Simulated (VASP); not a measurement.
# Ga4AsP3 (P-43m) in VASP: single point with PBE

Aim: the single point of Ga4AsP3 with PBE.

Everything below comes from runs of VASP 6.6.1. Logs are shortened: lines on timing, memory, paths and dates and some standing lists are left out, and cuts for length are marked.

## 1. The cell of the first run

Symmetry: P-43m, No. 215, cubic system. Conventional cell: a = 5.504 Å, b = 5.504 Å, c = 5.504 Å, α = 90.00°, β = 90.00°, γ = 90.00°. P (site symmetry -42m) has 4 Ga at 2.37 Å within 3.1 Å. Ga (site symmetry 3m) has 3 P at 2.37 Å and 1 As at 2.42 Å within 3.1 Å. As (site symmetry -43m) has 4 Ga at 2.42 Å within 3.2 Å.

## 2. Single point, PBE, non-collinear spin, zero start, spin-orbit coupling

The input, INCAR:

```
SYSTEM = Ga4AsP3
ALGO = Normal
EDIFF = 1E-6
ENCUT = 520
GGA = PE
GGA_COMPAT = .FALSE.
ISIF = 2
ISMEAR = -1
KPAR = 4
LASPH = .TRUE.
LCHARG = .FALSE.
LORBIT = 11
LORBMOM = .TRUE.
LREAL = .FALSE.
LSORBIT = .TRUE.
LWAVE = .FALSE.
MAGMOM = 0 0 0 0 0 0 0 0 0 0 0 0 0 0 0 0 0 0 0 0 0 0 0 0
NBANDS = 90
NELM = 150
PREC = Accurate
SIGMA = 0.02
```

The input, KPOINTS:

```
k-points
0
G
  6 6 6
  0 0 0
```

The input, POSCAR:

```
Ga4AsP3
1.0
    5.5040447875      0.0000000000      0.0000000000
    0.0000000000      5.5040447875      0.0000000000
    0.0000000000      0.0000000000      5.5040447875
P Ga As
3 4 1
Direct
    0.5000000000      0.0000000000      0.0000000000
    0.0000000000      0.5000000000      0.0000000000
    0.0000000000      0.0000000000      0.5000000000
    0.2458135314      0.7541864686      0.7541864686
    0.7541864686      0.2458135314      0.7541864686
    0.7541864686      0.7541864686      0.2458135314
    0.2458135314      0.2458135314      0.2458135314
    0.5000000000      0.5000000000      0.5000000000
```

Potentials or basis: VASP PAW PBE potentials, release 64 (P, Ga_d, As).

Run with:

```console
$ cat potpaw_PBE.64/P/POTCAR potpaw_PBE.64/Ga_d/POTCAR potpaw_PBE.64/As/POTCAR > POTCAR
$ mpirun -np 4 vasp_ncl > vasp.out
```

OUTCAR:

```text
SYSTEM = Ga4AsP3
   EDIFF = 1E-6
   ENCUT = 520
   GGA = PE
   ISIF = 2
   ISMEAR = -1
   LASPH = .TRUE.
   LORBIT = 11
   LREAL = .FALSE.
   LSORBIT = .TRUE.
   NELM = 150
   PREC = Accurate

 ion  position               nearest neighbor table
   1  0.500  0.000  0.000-   4 2.37   5 2.37   6 2.37   7 2.37
   2  0.000  0.500  0.000-   4 2.37   5 2.37   6 2.37   7 2.37
   3  0.000  0.000  0.500-   4 2.37   5 2.37   6 2.37   7 2.37
   4  0.246  0.754  0.754-   1 2.37   2 2.37   3 2.37   8 2.42
   5  0.754  0.246  0.754-   1 2.37   2 2.37   3 2.37   8 2.42
   6  0.754  0.754  0.246-   1 2.37   2 2.37   3 2.37   8 2.42
   7  0.246  0.246  0.246-   1 2.37   2 2.37   3 2.37   8 2.42
   8  0.500  0.500  0.500-   4 2.42   5 2.42   6 2.42   7 2.42

  LATTYP: Found a simple cubic cell.
 ALAT       =     5.5040447875

  Lattice vectors:

 A1 = (   5.5040447875,   0.0000000000,   0.0000000000)
 A2 = (   0.0000000000,   5.5040447875,   0.0000000000)
 A3 = (   0.0000000000,   0.0000000000,   5.5040447875)

Analysis of symmetry for initial positions (statically):
=====================================================================
 Subroutine PRICEL returns:
 Original cell was already a primitive cell.

 Routine SETGRP: Setting up the symmetry group for a
 simple cubic supercell.

 Subroutine GETGRP returns: Found 24 space group operations
 (whereof 24 operations were pure point group operations)
 out of a pool of 48 trial point group operations.

The static configuration has the point symmetry T_d .

Analysis of symmetry for dynamics (positions and initial velocities):
=====================================================================
 Subroutine PRICEL returns:
 Original cell was already a primitive cell.

 Routine SETGRP: Setting up the symmetry group for a
 simple cubic supercell.

 Subroutine GETGRP returns: Found 24 space group operations
 (whereof 24 operations were pure point group operations)
 out of a pool of 48 trial point group operations.

The dynamic configuration has the point symmetry T_d .

Analysis of structural, dynamic, and magnetic symmetry:
=====================================================================
 Subroutine PRICEL returns:
 Original cell was already a primitive cell.

 Routine SETGRP: Setting up the symmetry group for a
 simple cubic supercell.

 Subroutine GETGRP returns: Found 24 space group operations
 (whereof 24 operations were pure point group operations)
 out of a pool of 48 trial point group operations.

[... 2311 lines left out ...]
           -0.000  -0.000  -0.000

 orbital moment (y)

 # of ion     p       d       tot
 ----------------------------------------
  1        -0.000   0.000  -0.000
  2        -0.000   0.000  -0.000
  3         0.000   0.000   0.000
  4        -0.000   0.000  -0.000
  5        -0.000   0.000   0.000
  6         0.000   0.000   0.000
  7        -0.000   0.000   0.000
  8         0.000   0.000   0.000
 ----------------------------------------
            0.000   0.000   0.000

 orbital moment (z)

 # of ion     p       d       tot
 ----------------------------------------
  1         0.000   0.000   0.000
  2         0.000   0.000   0.000
  3         0.000   0.000   0.000
  4         0.000   0.000   0.000
  5         0.000   0.000   0.000
  6         0.000   0.000   0.000
  7         0.000  -0.000   0.000
  8         0.000   0.000   0.000
 ----------------------------------------
            0.000   0.000   0.000

 Spin-Orbit-Coupling matrix elements

 Ion:    1  E_soc:     -0.0009042
 l=   1
     0.0000000    -0.0001512    -0.0001504
    -0.0001512     0.0000000    -0.0001504
    -0.0001504    -0.0001504     0.0000000
 l=   2
     0.0000000     0.0000000     0.0000000     0.0000000     0.0000000
     0.0000000     0.0000000     0.0000000     0.0000000     0.0000000
     0.0000000     0.0000000     0.0000000     0.0000000     0.0000000
     0.0000000     0.0000000     0.0000000     0.0000000     0.0000000
     0.0000000     0.0000000     0.0000000     0.0000000     0.0000000
 l=   3
     0.0000000     0.0000000     0.0000000     0.0000000     0.0000000     0.0000000     0.0000000
     0.0000000     0.0000000     0.0000000     0.0000000     0.0000000     0.0000000     0.0000000
     0.0000000     0.0000000     0.0000000     0.0000000     0.0000000     0.0000000     0.0000000
     0.0000000     0.0000000     0.0000000     0.0000000     0.0000000     0.0000000     0.0000000
[... 129 lines left out ...]
 l=   2
     0.0000000    -0.0000042     0.0000000    -0.0000042    -0.0000028
    -0.0000042     0.0000000    -0.0000021    -0.0000042    -0.0000007
     0.0000000    -0.0000021     0.0000000    -0.0000021     0.0000000
    -0.0000042    -0.0000042    -0.0000021     0.0000000    -0.0000007
    -0.0000028    -0.0000007     0.0000000    -0.0000007     0.0000000
 l=   3
     0.0000000     0.0000000     0.0000000     0.0000000     0.0000000     0.0000000     0.0000000
     0.0000000     0.0000000     0.0000000     0.0000000     0.0000000     0.0000000     0.0000000
     0.0000000     0.0000000     0.0000000     0.0000000     0.0000000     0.0000000     0.0000000
     0.0000000     0.0000000     0.0000000     0.0000000     0.0000000     0.0000000     0.0000000
     0.0000000     0.0000000     0.0000000     0.0000000     0.0000000     0.0000000     0.0000000
     0.0000000     0.0000000     0.0000000     0.0000000     0.0000000     0.0000000     0.0000000
     0.0000000     0.0000000     0.0000000     0.0000000     0.0000000     0.0000000     0.0000000

 total charge

# of ion       s       p       d       tot
------------------------------------------
    1        1.023   1.513   0.000   2.536
    2        1.023   1.513   0.000   2.536
    3        1.023   1.513   0.000   2.536
    4        0.866   0.834  10.007  11.708
    5        0.866   0.834  10.007  11.708
    6        0.866   0.834  10.007  11.708
    7        0.866   0.834  10.007  11.708
    8        1.205   1.631   0.033   2.868
--------------------------------------------------
tot          7.737   9.509  40.061  57.307

 magnetization (x)

# of ion       s       p       d       tot
------------------------------------------
    1        0.000  -0.000   0.000  -0.000
    2        0.000   0.000   0.000   0.000
    3       -0.000  -0.000   0.000  -0.000
    4        0.000  -0.000   0.000  -0.000
    5        0.000   0.000  -0.000   0.000
    6        0.000   0.000  -0.000   0.000
    7       -0.000   0.000   0.000   0.000
    8        0.000   0.000  -0.000   0.000
--------------------------------------------------
tot          0.000   0.000  -0.000   0.000

 magnetization (y)

# of ion       s       p       d       tot
------------------------------------------
    1        0.000   0.000   0.000   0.000
    2        0.000   0.000   0.000   0.000
    3        0.000   0.000   0.000   0.000
    4       -0.000  -0.000   0.000  -0.000
    5        0.000   0.000   0.000   0.000
    6       -0.000   0.000   0.000  -0.000
    7        0.000   0.000   0.000   0.000
    8       -0.000   0.000   0.000  -0.000
--------------------------------------------------
tot         -0.000   0.000   0.000  -0.000

 magnetization (z)

# of ion       s       p       d       tot
------------------------------------------
    1        0.000   0.000   0.000   0.000
    2        0.000   0.000   0.000   0.000
    3        0.000  -0.000   0.000   0.000
    4        0.000  -0.000   0.000  -0.000
    5        0.000   0.000  -0.000   0.000
    6        0.000  -0.000  -0.000   0.000
    7        0.000   0.000  -0.000   0.000
    8       -0.000   0.000  -0.000  -0.000
--------------------------------------------------
tot          0.000   0.000  -0.000   0.000
```

stdout:

```text
POSCAR found type information on POSCAR P GaAs
 POSCAR found :  3 types and       8 ions
 scaLAPACK will be used
 LDA part: xc-table for (Slater+PW92), standard interpolation
 POSCAR, INCAR and KPOINTS ok, starting setup
 FFT: planning ... GRIDC
 FFT: planning ... GRID_SOFT
 FFT: planning ... GRID
 WAVECAR not read
 entering main loop
```

Wall time 5.2 min (4 MPI ranks of Oxide Virtual Turin-like, shared host); peak memory 0.87 GiB.

Results:

```yaml
Free_energy: -35.5924 eV
Pressure: 2.6 GPa
Largest_force: 0.065 eV/Å
Net_moment: 0.00 μB per cell
Valence_electrons_inside_the_program's_atomic_spheres: P 2.54; Ga 11.71; As 2.87
```

Forces on the atoms (eV/Å):
```
P    0.000  0.000  0.000
P    0.000  0.000  0.000
P    0.000  0.000  0.000
Ga  -0.038  0.038  0.038
Ga   0.038 -0.038  0.038
Ga   0.038  0.038 -0.038
Ga  -0.038 -0.038 -0.038
As   0.000  0.000  0.000
```

Moments on the atoms (μB; x, y, z):
```
P   0.00 0.00 0.00
P   0.00 0.00 0.00
P   0.00 0.00 0.00
Ga  0.00 0.00 0.00
Ga  0.00 0.00 0.00
Ga  0.00 0.00 0.00
Ga  0.00 0.00 0.00
As  0.00 0.00 0.00
```
